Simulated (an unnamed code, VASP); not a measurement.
TiAg: VASP beside the unnamed code

INCAR

```
PREC = Accurate
ENCUT = 400
EDIFF = 1E-6
ISMEAR = 1
SIGMA = 0.1
LREAL = F
LASPH = T
NELM = 120
ALGO = Normal
ISIF = 2
LWAVE = F
LCHARG = F
LDIPOL = T
IDIPOL = 3
DIPOL = 0.5 0.5 0.490
GGA = PE
NBANDS = 56
GGA_COMPAT = F
NELMDL = -8
```

KPOINTS

```
Automatic mesh
0
Gamma
  21 21 1
```

Contents of POSCAR:

```
TiAg
1.0
    2.9361876875      0.0000000000      0.0000000000
   -1.4680938438      2.5428131277      0.0000000000
    0.0000000000      0.0000000000     29.0839259378
Ti Ag
4 4
Direct
    0.3333333333      0.6666666667      0.2062995214
    0.6666666667      0.3333333333      0.2804006852
    0.3333333333      0.6666666667      0.3639696852
    0.6666666667      0.3333333333      0.4402105121
    0.6666666667      0.3333333333      0.5331858883
    0.3333333333      0.6666666667      0.6168147089
    0.0000000000      1.0000000000      0.6989069355
    0.6666666667      0.3333333333      0.7810489155
```

Input for the unnamed code:

```yaml
crystal:
  lattice:
    - [2.9361876875, 0.0, 0.0]
    - [-1.4680938438, 2.5428131277, 0.0]
    - [0.0, 0.0, 29.0839259378]
  atoms:
    - { symbol: Ti, position: [0.3333333333, 0.6666666667, 0.2062995214] }
    - { symbol: Ti, position: [0.6666666667, 0.3333333333, 0.2804006852] }
    - { symbol: Ti, position: [0.3333333333, 0.6666666667, 0.3639696852] }
    - { symbol: Ti, position: [0.6666666667, 0.3333333333, 0.4402105121] }
    - { symbol: Ag, position: [0.6666666667, 0.3333333333, 0.5331858883] }
    - { symbol: Ag, position: [0.3333333333, 0.6666666667, 0.6168147089] }
    - { symbol: Ag, position: [0.0, 1.0, 0.6989069355] }
    - { symbol: Ag, position: [0.6666666667, 0.3333333333, 0.7810489155] }
basis:
  ecutwfc: 420
kpoints:
  mp_grid: { grid: [21, 21, 1] }
hamiltonian:
  xc: pbe
  pseudopotentials: { kind: paw, paw: { folder: soft_1 } }
scf:
  occupations: { method: methfessel_paxton, width: 0.1 }
  n_extra_bands: 8
  max_iter: 160
output:
  forces: true
  eigenvalues: true
  write_density: true
  write_potential: true
  elf: true
  volumetric_format: npy
efield:
  axis: 3
  dipole_correction: true
```

Alike in both runs: task single point; functional PBE; k mesh 21 × 21 × 1; occupations methfessel-paxton of order 1, width 0.1 eV; no spin polarisation.

|  | VASP | unnamed code |
| --- | --- | --- |
| version | VASP 6.6.1 | unnamed code |
| potentials or method | VASP PAW PBE potentials, release 64 (Ti_sv, Ag) | scalar-relativistic, plane waves, PAW |
| plane-wave cutoff (eV) | 400 | 420 |
| valence electrons in the cell | 92 | 124 |

The unnamed code gave:

| Item | Value |
| --- | --- |
| gap on the k mesh at the Fermi level (eV) | none |
| rms of the force components (eV/Å) | 0.007 |

Estimate VASP's values.

gap on the k mesh at the Fermi level (eV): none; rms of the force components (eV/Å): 0.010.

Atom by atom the forces differ by 0.004 eV/Å (rms over components). A gap of «none» marks a metal or a gap that the smearing closes. VASP's potentials hold 92 valence electrons a cell and the unnamed code's 124, so a difference there can come from the potentials and not from the codes. The unnamed code's warnings: vacuum density over bound, xc potential rough in thin density.

Time and hardware:

- unnamed code: 62 s of wall time on 2 threads of an AMD EPYC 7R43 (Zen 3), started by `dft run input.yaml --threads 2 --pin off --max-ram 5120MiB --backend cpu --events-out ev --progress --plain --runs-dir out`.

Each time is that of a single run on a host shared with other jobs, which can slow it. A time includes anything else that the run computed. The unnamed code was a development build.
